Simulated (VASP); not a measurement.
# TlNiF4 (P4/mmm) in VASP: a series of runs

The runs below take TlNiF4 through single point, with PBE.

Everything below comes from runs of VASP 6.6.1. Logs are shortened: lines on timing, memory, paths and dates and some standing lists are left out, and cuts for length are marked.

**1. The cell of the first run**

It takes space group P4/mmm (No. 123, tetragonal). The conventional cell has a = 3.590 Å, b = 3.590 Å, c = 6.310 Å, α = 90.00°, β = 90.00°, γ = 90.00°. Within 3.8 Å of Tl (site symmetry 4/mmm) lie 16 F at 2.91 to 3.63 Å and 4 Tl at 3.59 Å. Ni (site symmetry 4/mmm) has 6 F at 1.73 to 1.80 Å within 2.3 Å. Within 2.6 Å of F (site symmetry mmm) lie 2 Ni at 1.80 Å and 8 F at 2.49 to 2.54 Å. Within 2.3 Å of F (site symmetry 4mm) lie 1 Ni at 1.73 Å.

**2. Single point, PBE**

File INCAR:

```
PREC = Accurate ; ENCUT = 700
EDIFF = 1E-6 ; ISMEAR = -1
SIGMA = 0.1 ; LREAL = F
LASPH = T ; NELM = 120
ALGO = Normal ; ISIF = 2
LWAVE = F ; LCHARG = T
GGA = PE ; LELF = T
LVHAR = T ; NBANDS = 38
GGA_COMPAT = F
```

File KPOINTS:

```
regular mesh
0
Gamma
  5 5 3
```

File POSCAR:

```
TlNiF4
1.0
    3.5903086600      0.0000000000      0.0000000000
    0.0000000000      3.5903086600      0.0000000000
    0.0000000000      0.0000000000      6.3101947800
Tl Ni F
1 1 4
Direct
    0.5000000000      0.5000000000      0.5000000000
    0.0000000000      0.0000000000      0.0000000000
    0.5000000000      0.0000000000      0.0000000000
    0.0000000000      0.5000000000      0.0000000000
    0.0000000000      0.0000000000      0.2737000000
    0.0000000000      0.0000000000      0.7263000000
```

Potentials or basis: VASP PAW PBE potentials, release 64 (Tl_d, Ni_sv_GW, F).

Started as:

```sh
> cat potpaw_PBE.64/Tl_d/POTCAR potpaw_PBE.64/Ni_sv_GW/POTCAR potpaw_PBE.64/F/POTCAR > POTCAR
> mpirun -np 1 vasp_std > vasp.out
```

OUTCAR:

```text
PREC = Accurate
   ENCUT = 700
   EDIFF = 1E-6
   ISMEAR = -1
   LREAL = F
   LASPH = T
   NELM = 120
   ISIF = 2
   GGA = PE

 ion  position               nearest neighbor table
   1  0.500  0.500  0.500-   5 2.91   6 2.91   5 2.91   6 2.91   5 2.91   6 2.91   5 2.91   6 2.91

   2  0.000  0.000  0.000-   5 1.73   6 1.73   3 1.80   4 1.80   4 1.80   3 1.80
   3  0.500  0.000  0.000-   2 1.80   2 1.80
   4  0.000  0.500  0.000-   2 1.80   2 1.80
   5  0.000  0.000  0.274-   2 1.73   1 2.91   1 2.91   1 2.91   1 2.91
   6  0.000  0.000  0.726-   2 1.73   1 2.91   1 2.91   1 2.91   1 2.91

  LATTYP: Found a simple tetragonal cell.
 ALAT       =     3.5903086600
 C/A-ratio  =     1.7575633121

  Lattice vectors:

 A1 = (   3.5903086600,   0.0000000000,   0.0000000000)
 A2 = (   0.0000000000,   3.5903086600,   0.0000000000)
 A3 = (   0.0000000000,   0.0000000000,   6.3101947800)

Analysis of symmetry for initial positions (statically):
=====================================================================
 Subroutine PRICEL returns:
 Original cell was already a primitive cell.

 Routine SETGRP: Setting up the symmetry group for a
 simple tetragonal supercell.

 Subroutine GETGRP returns: Found 16 space group operations
 (whereof 16 operations were pure point group operations)
 out of a pool of 16 trial point group operations.

The static configuration has the point symmetry D_4h.

Analysis of symmetry for dynamics (positions and initial velocities):
=====================================================================
 Subroutine PRICEL returns:
 Original cell was already a primitive cell.

 Routine SETGRP: Setting up the symmetry group for a
 simple tetragonal supercell.

 Subroutine GETGRP returns: Found 16 space group operations
 (whereof 16 operations were pure point group operations)
 out of a pool of 16 trial point group operations.

The dynamic configuration has the point symmetry D_4h.

 Subroutine INISYM returns: Found 16 space group operations
 (whereof 16 operations are pure point group operations),
 and found     1 'primitive' translations

----------------------------------------------------------------------------------------

                                     Primitive cell

  volume of cell :      81.3404

  direct lattice vectors                    reciprocal lattice vectors
     3.590308660  0.000000000  0.000000000     0.278527585  0.000000000  0.000000000
     0.000000000  3.590308660  0.000000000     0.000000000  0.278527585  0.000000000
     0.000000000  0.000000000  6.310194780     0.000000000  0.000000000  0.158473714

  length of vectors
     3.590308660  3.590308660  6.310194780     0.278527585  0.278527585  0.158473714

  position of ions in fractional coordinates (direct lattice)
     0.500000000  0.500000000  0.500000000
     0.000000000  0.000000000  0.000000000
     0.500000000  0.000000000  0.000000000
     0.000000000  0.500000000  0.000000000
     0.000000000  0.000000000  0.273700000
     0.000000000  0.000000000  0.726300000

  ion indices of the primitive-cell ions
   primitive index   ion index
                 1           1
                 2           2
                 3           3
                 4           4
                 5           5
                 6           6

----------------------------------------------------------------------------------------

 KPOINTS: regular mesh

Automatic generation of k-mesh.
 Grid dimensions read from file:
 generate k-points for:    5    5    3

 Generating k-lattice:

  Cartesian coordinates                     Fractional coordinates (reciprocal lattice)
     0.055705517  0.000000000  0.000000000     0.200000000  0.000000000  0.000000000
     0.000000000  0.055705517  0.000000000     0.000000000  0.200000000  0.000000000
     0.000000000  0.000000000  0.052824571     0.000000000  0.000000000  0.333333333

  Length of vectors
     0.055705517  0.055705517  0.052824571

  Shift w.r.t. Gamma in fractional coordinates (k-lattice)
     0.000000000  0.000000000  0.000000000

 Subroutine IBZKPT returns following result:
 ===========================================

 Found     12 irreducible k-points:

 Following reciprocal coordinates:
            Coordinates               Weight
  0.000000  0.000000  0.000000      1.000000
  0.200000  0.000000  0.000000      4.000000
  0.400000  0.000000  0.000000      4.000000
  0.200000  0.200000  0.000000      4.000000
  0.400000  0.200000  0.000000      8.000000
  0.400000  0.400000  0.000000      4.000000
  0.000000  0.000000  0.333333      2.000000
  0.200000  0.000000  0.333333      8.000000
  0.400000  0.000000  0.333333      8.000000
  0.200000  0.200000  0.333333      8.000000
  0.400000  0.200000  0.333333     16.000000
  0.400000  0.400000  0.333333      8.000000
   k-points           NKPTS =     12   k-points in BZ     NKDIM =     12   number of bands    NBANDS=     38
   number of dos      NEDOS =    301   number of ions     NIONS =      6
   total plane-waves  NPLWV =  55296
   dimension x,y,z NGX =    32 NGY =   32 NGZ =   54
   dimension x,y,z NGXF=    64 NGYF=   64 NGZF=  108
   ions per type =               1   1   4
   NGX,Y,Z   is equivalent  to a cutoff of  14.82, 14.82, 14.23 a.u.
   NGXF,Y,Z  is equivalent  to a cutoff of  29.63, 29.63, 28.45 a.u.
 SYSTEM =  unknown system
   PREC   = accura    normal or accurate (medium, high low for compatibility)
   ISTART =      0    job   : 0-new  1-cont  2-samecut
   ICHARG =      2    charge: 1-file 2-atom 10-const
   ISPIN  =      1    spin polarized calculation?
   LNONCOLLINEAR =      F non collinear calculations
   LSORBIT =      F    spin-orbit coupling
   LASPH  =      T    aspherical Exc in radial PAW
   ENCUT  =  700.0 eV  51.45 Ry    7.17 a.u.   7.75  7.75 13.61*2*pi/ulx,y,z
   NELM   =    120;   NELMIN=  2; NELMDL= -5     # of ELM steps
   EDIFF  = 0.1E-05   stopping-criterion for ELM
   LREAL  =      F    real-space projection
   EDIFFG = 0.1E-04   stopping-criterion for IOM
   NSW    =      0    number of steps for IOM
   IBRION =     -1    ionic relax: 0-MD 1-quasi-New 2-CG
   NFREE  =      0    steps in history (QN), initial steepest desc. (CG)
   ISIF   =      2    stress and relaxation
   ISYM   =      2    0-nonsym 1-usesym 2-fastsym
   POTIM  = 0.5000    time-step for ionic-motion
   TEBEG  =    0.0;   TEEND  =   0.0 temperature during run
   PSTRESS=    0.0 pullay stress
   NELECT =      59.0000    total number of electrons
   NUPDOWN=      -1.0000    fix difference up-down
   EMIN   =  10.00;   EMAX   =-10.00  energy-range for DOS
   EFERMI =   0.00;   METHOD = LEGACY
   ISMEAR =    -1;   SIGMA  =   0.10  broadening in eV -4-tet -1-fermi 0-gaus
   EFERMI_NEDOS =   21; number of points for ismear=-14 and -15
   IALGO  =     38    algorithm
   IMIX   =      4    mixing-type and parameters
     AMIX     =   0.40;   BMIX     =  1.00
     AMIX_MAG =   1.60;   BMIX_MAG =  1.00
  volume/ion in A,a.u.               =      13.56        91.49
  Fermi-wavevector in a.u.,A,eV,Ry     =   1.470923  2.779642 29.437778  2.163616
  Thomas-Fermi vector in A             =   2.586121
   LORBIT       =      0    0 simple, 1 ext, 2 COOP (PROOUT), +10 PAW based schemes
   GGA     = PE    functional components
   LHFCALC =     F    Hartree Fock is set to
   AEXX    =    0.0000 exact exchange contribution
   IVDW    =     0    specifies the selected vdW correction
   LEPSILON=     F    determine dielectric tensor
   LRPA    =     F    only Hartree local field effects (RPA)
 non-spin polarized calculation
  energy-cutoff  :      700.00
  volume of cell :       81.34
 maximum number of plane-waves:      3433
 NGX is ok and might be reduce to    32
   NGX = 15   NGY = 15   NGZ = 27

 number of electron      58.9999991 magnetization

 Free energy of the ion-electron system (eV)
  ---------------------------------------------------
  ext. energy  EPLUGINS =         0.00000000
  ---------------------------------------------------
  free energy    TOTEN  =       -25.42873121 eV

  energy without entropy =      -25.38384366  energy(sigma->0) =      -25.40628743

 E-fermi :   2.8634     XC(G=0): -10.1102

 val. band max:        2.8382928285   @ k =   0.2000   0.2000   0.3333
 cond. band min:       3.0467204776   @ k =   0.4000   0.2000   0.0000
 fundamental gap:      0.2084276491
 Fermi energy:         2.8634093810

 k-point     1 :       0.0000    0.0000    0.0000
  band No.  band energies     occupation
      1    -101.6526      2.00000
      2     -62.3419      2.00000
      3     -61.8867      2.00000
      4     -61.8867      2.00000
      5     -21.4353      2.00000
      6     -20.3408      2.00000
[... 30 lines left out ...]
     37      15.2055      0.00000
     38      16.7745      0.00000

 k-point     2 :       0.2000    0.0000    0.0000
  band No.  band energies     occupation
      1    -101.6527      2.00000
      2     -62.3418      2.00000
      3     -61.8877      2.00000
      4     -61.8868      2.00000
      5     -21.3067      2.00000
      6     -20.3753      2.00000
[... 30 lines left out ...]
     37      15.9914      0.00000
     38      16.4010      0.00000

 k-point     3 :       0.4000    0.0000    0.0000
  band No.  band energies     occupation
      1    -101.6526      2.00000
      2     -62.3417      2.00000
      3     -61.8892      2.00000
      4     -61.8867      2.00000
      5     -21.0441      2.00000
      6     -20.4856      2.00000
[... 30 lines left out ...]
     37      15.3921      0.00000
[... 289 lines left out ...]
 k-point    11 :       0.4000    0.2000    0.3333
  band No.  band energies     occupation
      1    -101.6526      2.00000
      2     -62.3417      2.00000
      3     -61.8892      2.00000
      4     -61.8876      2.00000
      5     -20.9073      2.00000
      6     -20.4779      2.00000
[... 30 lines left out ...]
     37      16.3227      0.00000
     38      16.5146      0.00000

 k-point    12 :       0.4000    0.4000    0.3333
  band No.  band energies     occupation
      1    -101.6525      2.00000
      2     -62.3416      2.00000
      3     -61.8891      2.00000
      4     -61.8890      2.00000
      5     -20.6461      2.00000
      6     -20.4788      2.00000
[... 30 lines left out ...]
     37      14.8842      0.00000
     38      15.2747      0.00000

------------------------ aborting loop because EDIFF is reached ----------------------------------------

  FORCE on cell =-STRESS in cart. coord.  units (eV):
  Direction    XX          YY          ZZ          XY          YZ          ZX
  --------------------------------------------------------------------------------------
  -------------------------------------------------------------------------------------
  Total        8.2344367      8.2344367      8.6083565      0.0000000      0.0000000      0.0000000
  in kB      162.1952529    162.1952529    169.5604210      0.0000000      0.0000000      0.0000000
  external PRESSURE =     164.6503089 kB  Pullay stress =       0.0000000 kB

 VOLUME and BASIS-vectors are now :
 -----------------------------------------------------------------------------
  energy-cutoff  :      700.00
  volume of cell :       81.34
      direct lattice vectors                 reciprocal lattice vectors
     3.590308660  0.000000000  0.000000000     0.278527585  0.000000000  0.000000000
     0.000000000  3.590308660  0.000000000     0.000000000  0.278527585  0.000000000
     0.000000000  0.000000000  6.310194780     0.000000000  0.000000000  0.158473714

 POSITION                                       TOTAL-FORCE (eV/Angst)
 -----------------------------------------------------------------------------------
      1.79515      1.79515      3.15510         0.000000     -0.000000      0.000000
      0.00000      0.00000      0.00000         0.000000     -0.000000      0.000000
      1.79515      0.00000      0.00000         0.000000     -0.000000      0.000000
      0.00000      1.79515      0.00000         0.000000     -0.000000      0.000000
      0.00000      0.00000      1.72710        -0.000000      0.000000      2.510094
      0.00000      0.00000      4.58309         0.000000      0.000000     -2.510094
 -----------------------------------------------------------------------------------
    total drift:                                0.000000      0.000000      0.000000

  FREE ENERGIE OF THE ION-ELECTRON SYSTEM (eV)
  ---------------------------------------------------
  free  energy   TOTEN  =       -25.4287312053 eV

  energy  without entropy=      -25.3838436577  energy(sigma->0) =      -25.40628743
```

It took 38 s on 1 thread of Intel Xeon 6975P-C (Granite Rapids), shared host; peak memory 0.26 GiB.

What came out:

| Item | Value |
| --- | --- |
| Free energy | -25.4287 eV |
| Pressure | 16.5 GPa |
| Largest force | 2.510 eV/Å |
| Band gap on the k mesh | zero (an odd number of electrons rules out a gap without spin polarisation) |

Forces in eV/Å, atoms in the order of the input:
```
Tl   0.000  0.000  0.000
Ni   0.000  0.000  0.000
F    0.000  0.000  0.000
F    0.000  0.000  0.000
F    0.000  0.000  2.510
F    0.000  0.000 -2.510
```

Levels at points of the mesh, in eV from the Fermi level:
```
           k point  band 27  band 28  band 29  band 30  band 31  band 32  band 33  band 34
(0.00, 0.00, 0.00)    -2.39    -1.47    -1.47    -1.46    -0.10     3.86     8.09     8.33
```

Caveat: the cell stands under pressure; spin-orbit coupling is left out, which moves the levels of the heavy elements; an odd number of electrons without spin polarisation forces a metal; a magnetic or distorted state may lie lower; the run has no spin polarisation; semilocal functionals often make such compounds metallic where correlation or magnetic order opens a gap, which also shifts bond lengths. Spin polarisation is off, so any magnetic state and its effect on volume and gap are missing.

**3. Single point, PBE**

File INCAR:

```
SYSTEM = TlNiF4
PREC     = Accurate       ! precision mode
ENCUT    = 700            ! plane-wave cutoff, eV
EDIFF    = 1E-6           ! SCF threshold, eV
ISMEAR   = -1             ! smearing method
SIGMA    = 0.1            ! smearing width, eV
LREAL    = .False.        ! projectors in reciprocal space
LASPH    = .True.         ! aspherical terms in the spheres
NELM     = 120            ! most SCF steps
ALGO     = Normal         ! electronic algorithm
ISIF     = 2              ! what is computed and relaxed
LWAVE    = .False.        ! write WAVECAR
LCHARG   = .True.         ! write CHGCAR
GGA      = PE             ! functional
LELF     = .True.         ! ELF
LVHAR    = .True.       
NBANDS   = 38             ! bands
GGA_COMPAT= .False.
```

File KPOINTS:

```
regular mesh
0
Gamma
  5 5 3
  0 0 0
```

POSCAR is that of step 2.

Potentials or basis: VASP PAW PBE potentials, release 64 (Tl_d, Ni_sv_GW, F).

Started as:

```sh
> cat potpaw_PBE.64/Tl_d/POTCAR potpaw_PBE.64/Ni_sv_GW/POTCAR potpaw_PBE.64/F/POTCAR > POTCAR
> mpirun -np 1 vasp_std > vasp.out
```

Wall time 73 s (1 thread of Intel Xeon Platinum 8259CL at 2.50GHz (Skylake/Cascade Lake), shared host); peak memory 0.26 GiB.

The run converged. Its results:

| Quantity | Value |
| --- | --- |
| Free energy | -25.4287 eV |
| Pressure | 16.5 GPa |
| Largest force | 2.510 eV/Å |
| Band gap on the k mesh | zero (an odd number of electrons rules out a gap without spin polarisation) |

Forces in eV/Å, atoms in the order of the input:
```
Tl   0.000  0.000  0.000
Ni   0.000  0.000  0.000
F    0.000  0.000  0.000
F    0.000  0.000  0.000
F    0.000  0.000  2.510
F    0.000  0.000 -2.510
```

Stress tensor (GPa, compression positive):
```
16.22  0.00  0.00
 0.00 16.22  0.00
 0.00  0.00 16.96
```

Levels at points of the mesh, in eV from the Fermi level:
```tsv
k point	band 27	band 28	band 29	band 30	band 31	band 32	band 33	band 34
(0.00, 0.00, 0.00)	-2.39	-1.47	-1.47	-1.46	-0.10	3.86	8.09	8.33
```

Caveat: the cell stands under pressure; spin-orbit coupling is left out, which moves the levels of the heavy elements; an odd number of electrons without spin polarisation forces a metal; a magnetic or distorted state may lie lower; the run has no spin polarisation; semilocal functionals often make such compounds metallic where correlation or magnetic order opens a gap, which also shifts bond lengths. With open d or f shells a metallic result of PBE can be an artefact of self-interaction; +U or a hybrid may open a gap.

The gap in the log of VASP goes by the Fermi energy; the results here count the filled bands.